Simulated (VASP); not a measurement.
# Mg (P6_3/mmc) in VASP: notebook, part 2 of 3

VASP 6.6.1. The steps go on from the part before.

### 3 Single point, r2SCAN

POSCAR reads:

```
Mg
1.0
    3.1792646675      0.0000000000      0.0000000000
   -1.5896323337      2.7533239674      0.0000000000
    0.0000000000      0.0000000000      5.1568903974
Mg
2
Direct
    0.3333333333      0.6666666667      0.2500000000
    0.6666666667      0.3333333333      0.7500000000
```

INCAR.step1 reads:

```
SYSTEM = Mg
  PREC = Accurate
  ENCUT = 520
  ISMEAR = -1
  SIGMA = 0.6
  LREAL = .FALSE.
  LASPH = .TRUE.
  NELM = 60
  NBANDS = 9
  GGA = PE
  ALGO = Normal
  EDIFF = 1E-4
  LWAVE = .TRUE.
  LCHARG = .FALSE.
```

INCAR.step2 reads:

```
SYSTEM = Mg
  PREC = Accurate
  ENCUT = 520
  EDIFF = 1E-7
  ISMEAR = -1
  SIGMA = 0.6
  LREAL = .FALSE.
  LASPH = .TRUE.
  NELM = 60
  ALGO = Normal
  ISIF = 2
  LWAVE = .FALSE.
  LCHARG = .TRUE.
  METAGGA = R2SCAN
  LMIXTAU = .TRUE.
  LELF = .TRUE.
  LVHAR = .TRUE.
  NBANDS = 9
  ISTART = 1
```

KPOINTS reads:

```
regular mesh
0
G
  11 11 6
  0 0 0
```

Potentials or basis: VASP PAW PBE potentials, release 64 (Mg).

Run with:

```sh
> cat potpaw_PBE.64/Mg/POTCAR > POTCAR
> cp INCAR.step1 INCAR
> mpirun -np 1 vasp_std > vasp.out
> cp INCAR.step2 INCAR
> mpirun -np 1 vasp_std > vasp.out
```

OUTCAR:

```text
SYSTEM = Mg
   PREC = Accurate
   ENCUT = 520
   EDIFF = 1E-7
   ISMEAR = -1
   LREAL = .FALSE.
   LASPH = .TRUE.
   NELM = 60
   ISIF = 2
   METAGGA = R2SCAN
   ISTART = 1

 ion  position               nearest neighbor table
   1  0.333  0.667  0.250-   2 3.17   2 3.17   2 3.17   2 3.17   2 3.17   2 3.17
   2  0.667  0.333  0.750-   1 3.17   1 3.17   1 3.17   1 3.17   1 3.17   1 3.17

  LATTYP: Found a hexagonal cell.
 ALAT       =     3.1792646675
 C/A-ratio  =     1.6220387218

  Lattice vectors:

 A1 = (   3.1792646675,   0.0000000000,   0.0000000000)
 A2 = (  -1.5896323337,   2.7533239674,   0.0000000000)
 A3 = (   0.0000000000,   0.0000000000,   5.1568903974)

Analysis of symmetry for initial positions (statically):
=====================================================================
 Subroutine PRICEL returns:
 Original cell was already a primitive cell.

 Routine SETGRP: Setting up the symmetry group for a
 hexagonal supercell.

 Subroutine GETGRP returns: Found 24 space group operations
 (whereof 12 operations were pure point group operations)
 out of a pool of 24 trial point group operations.

The static configuration has the point symmetry D_3d.
 The point group associated with its full space group is D_6h.

Analysis of symmetry for dynamics (positions and initial velocities):
=====================================================================
 Subroutine PRICEL returns:
 Original cell was already a primitive cell.

 Routine SETGRP: Setting up the symmetry group for a
 hexagonal supercell.

 Subroutine GETGRP returns: Found 24 space group operations
 (whereof 12 operations were pure point group operations)
 out of a pool of 24 trial point group operations.

The dynamic configuration has the point symmetry D_3d.
 The point group associated with its full space group is D_6h.

 Subroutine INISYM returns: Found 24 space group operations
 (whereof 12 operations are pure point group operations),
 and found     1 'primitive' translations

----------------------------------------------------------------------------------------

                                     Primitive cell

  volume of cell :      45.1411

  direct lattice vectors                    reciprocal lattice vectors
     3.179264668  0.000000000  0.000000000     0.314538142  0.181598681  0.000000000
    -1.589632334  2.753323967  0.000000000     0.000000000  0.363197361  0.000000000
     0.000000000  0.000000000  5.156890397     0.000000000  0.000000000  0.193915310

  length of vectors
     3.179264668  3.179264667  5.156890397     0.363197361  0.363197361  0.193915310

  position of ions in fractional coordinates (direct lattice)
     0.333333333  0.666666667  0.250000000
     0.666666667  0.333333333  0.750000000

  ion indices of the primitive-cell ions
   primitive index   ion index
                 1           1
                 2           2

----------------------------------------------------------------------------------------

 KPOINTS: regular mesh

Automatic generation of k-mesh.
 Grid dimensions read from file:
 generate k-points for:   11   11    6

 Generating k-lattice:

  Cartesian coordinates                     Fractional coordinates (reciprocal lattice)
     0.028594377  0.016508971  0.000000000     0.090909091  0.000000000  0.000000000
     0.000000000  0.033017942  0.000000000     0.000000000  0.090909091  0.000000000
     0.000000000  0.000000000  0.032319218     0.000000000  0.000000000  0.166666667

  Length of vectors
     0.033017942  0.033017942  0.032319218

  Shift w.r.t. Gamma in fractional coordinates (k-lattice)
     0.000000000  0.000000000  0.000000000

 Subroutine IBZKPT returns following result:
 ===========================================

 Found     64 irreducible k-points:

 Following reciprocal coordinates:
            Coordinates               Weight
  0.000000  0.000000  0.000000      1.000000
  0.090909 -0.000000  0.000000      6.000000
  0.181818 -0.000000  0.000000      6.000000
  0.272727 -0.000000  0.000000      6.000000
  0.363636 -0.000000  0.000000      6.000000
  0.454545 -0.000000  0.000000      6.000000
[... 16 lines left out ...]
  0.090909  0.090909  0.166667     12.000000
  0.181818  0.090909  0.166667     24.000000
 [... further k-points ...]
   k-points           NKPTS =     64   k-points in BZ     NKDIM =     64   number of bands    NBANDS=      9
   number of dos      NEDOS =    301   number of ions     NIONS =      2
   total plane-waves  NPLWV =  23040
   dimension x,y,z NGX =    24 NGY =   24 NGZ =   40
   dimension x,y,z NGXF=    48 NGYF=   48 NGZF=   80
   ions per type =               2
   NGX,Y,Z   is equivalent  to a cutoff of  12.55, 12.55, 12.90 a.u.
   NGXF,Y,Z  is equivalent  to a cutoff of  25.10, 25.10, 25.79 a.u.
 SYSTEM =  Mg
   PREC   = accura    normal or accurate (medium, high low for compatibility)
   ISTART =      1    job   : 0-new  1-cont  2-samecut
   ICHARG =      0    charge: 1-file 2-atom 10-const
   ISPIN  =      1    spin polarized calculation?
   LNONCOLLINEAR =      F non collinear calculations
   LSORBIT =      F    spin-orbit coupling
   LASPH  =      T    aspherical Exc in radial PAW
   ENCUT  =  520.0 eV  38.22 Ry    6.18 a.u.   5.91  5.91  9.59*2*pi/ulx,y,z
   NELM   =     60;   NELMIN=  2; NELMDL=  0     # of ELM steps
   EDIFF  = 0.1E-06   stopping-criterion for ELM
   LREAL  =      F    real-space projection
   EDIFFG = 0.1E-05   stopping-criterion for IOM
   NSW    =      0    number of steps for IOM
   IBRION =     -1    ionic relax: 0-MD 1-quasi-New 2-CG
   NFREE  =      0    steps in history (QN), initial steepest desc. (CG)
   ISIF   =      2    stress and relaxation
   ISYM   =      2    0-nonsym 1-usesym 2-fastsym
   POTIM  = 0.5000    time-step for ionic-motion
   TEBEG  =    0.0;   TEEND  =   0.0 temperature during run
   PSTRESS=    0.0 pullay stress
   NELECT =       4.0000    total number of electrons
   NUPDOWN=      -1.0000    fix difference up-down
   EMIN   =  10.00;   EMAX   =-10.00  energy-range for DOS
   EFERMI =   0.00;   METHOD = LEGACY
   ISMEAR =    -1;   SIGMA  =   0.60  broadening in eV -4-tet -1-fermi 0-gaus
   EFERMI_NEDOS =   21; number of points for ismear=-14 and -15
   IALGO  =     38    algorithm
   IMIX   =      4    mixing-type and parameters
     AMIX     =   0.40;   BMIX     =  1.00
     AMIX_MAG =   1.60;   BMIX_MAG =  1.00
  volume/ion in A,a.u.               =      22.57       152.31
  Fermi-wavevector in a.u.,A,eV,Ry     =   0.729857  1.379229  7.247696  0.532691
  Thomas-Fermi vector in A             =   1.821682
   LORBIT       =      0    0 simple, 1 ext, 2 COOP (PROOUT), +10 PAW based schemes
   METAGGA = R2SCAN    functional components
   LHFCALC =     F    Hartree Fock is set to
   AEXX    =    0.0000 exact exchange contribution
   IVDW    =     0    specifies the selected vdW correction
   LEPSILON=     F    determine dielectric tensor
   LRPA    =     F    only Hartree local field effects (RPA)
 non-spin polarized calculation
  energy-cutoff  :      520.00
  volume of cell :       45.14
 maximum number of plane-waves:      1232
 NGX is ok and might be reduce to    24

 number of electron       4.0000000 magnetization

 Free energy of the ion-electron system (eV)
  ---------------------------------------------------
  ext. energy  EPLUGINS =         0.00000000
  ---------------------------------------------------
  free energy    TOTEN  =        -8.75731619 eV

  energy without entropy =       -7.82040032  energy(sigma->0) =       -8.28885826

 E-fermi :   2.6848     XC(G=0):  -9.0996

 val. band max:        2.6715520346   @ k =   0.1818   0.0909   0.0000
 cond. band min:       2.7455285346   @ k =   0.1818   0.1818   0.0000
 fundamental gap:      0.0739765000
 Fermi energy:         2.6847541766

 k-point     1 :       0.0000    0.0000    0.0000
  band No.  band energies     occupation
      1      -4.7354      1.99999
      2       0.8019      1.91688
      3       1.5483      1.73844
      4      14.5336      0.00000
      5      14.5336      0.00000
      6      14.7320      0.00000
      7      14.7320      0.00000
      8      15.4520      0.00000
      9      17.3566      0.00000
[... 265 lines left out ...]
 k-point    24 :       0.1818    0.0909    0.1667
  band No.  band energies     occupation
      1      -3.3499      1.99991
      2       0.5295      1.94640
      3       4.3425      0.11872
      4       7.7888      0.00040
      5       9.4894      0.00002
      6      11.4882      0.00000
      7      13.0766      0.00000
      8      14.5078      0.00000
      9      15.1689      0.00000

 [... further k-points ...]

------------------------ aborting loop because EDIFF is reached ----------------------------------------

  FORCE on cell =-STRESS in cart. coord.  units (eV):
  Direction    XX          YY          ZZ          XY          YZ          ZX
  --------------------------------------------------------------------------------------
  -------------------------------------------------------------------------------------
  Total        0.2314272      0.2314272      0.2381407      0.0000000     -0.0000000     -0.0000000
  in kB        8.2139708      8.2139708      8.4522484      0.0000000     -0.0000000     -0.0000000
  external PRESSURE =       8.2933967 kB  Pullay stress =       0.0000000 kB

 VOLUME and BASIS-vectors are now :
 -----------------------------------------------------------------------------
  energy-cutoff  :      520.00
  volume of cell :       45.14
      direct lattice vectors                 reciprocal lattice vectors
     3.179264668  0.000000000  0.000000000     0.314538142  0.181598681  0.000000000
    -1.589632334  2.753323967  0.000000000     0.000000000  0.363197361  0.000000000
     0.000000000  0.000000000  5.156890397     0.000000000  0.000000000  0.193915310

 POSITION                                       TOTAL-FORCE (eV/Angst)
 -----------------------------------------------------------------------------------
     -0.00000      1.83555      1.28922         0.000000      0.000000      0.000000
      1.58963      0.91777      3.86767        -0.000000     -0.000000      0.000000
 -----------------------------------------------------------------------------------
    total drift:                                0.000000     -0.000000      0.000000

  FREE ENERGIE OF THE ION-ELECTRON SYSTEM (eV)
  ---------------------------------------------------
  free  energy   TOTEN  =        -8.7573161879 eV

  energy  without entropy=       -7.8204003231  energy(sigma->0) =       -8.28885826
```

It took 97 s on 1 thread of Intel Xeon 8481C, shared host; peak memory 0.18 GiB.

What came out:

- Free energy: -8.7573 eV
- Pressure: 0.8 GPa
- Band gap on the k mesh: zero (bands 2 and 3 overlap by 2.07 eV)

Levels at points of the mesh, in eV from the Fermi level:
```csv
k point,band 1,band 2,band 3,band 4,band 5,band 6,band 7
"(0.00, 0.00, 0.00)",-7.42,-1.88,-1.14,11.85,11.85,12.05,12.05
"(0.00, 0.00, 0.50)",-5.92,-5.92,5.51,5.51,12.62,12.62,12.62
```

Caveat: so wide a smearing shifts energies and pressures; the PAW data sets were made with another functional, which shifts forces and pressure a little.

[end of part 2 of 3]

The gap in the log of VASP goes by the Fermi energy; the results here count the filled bands.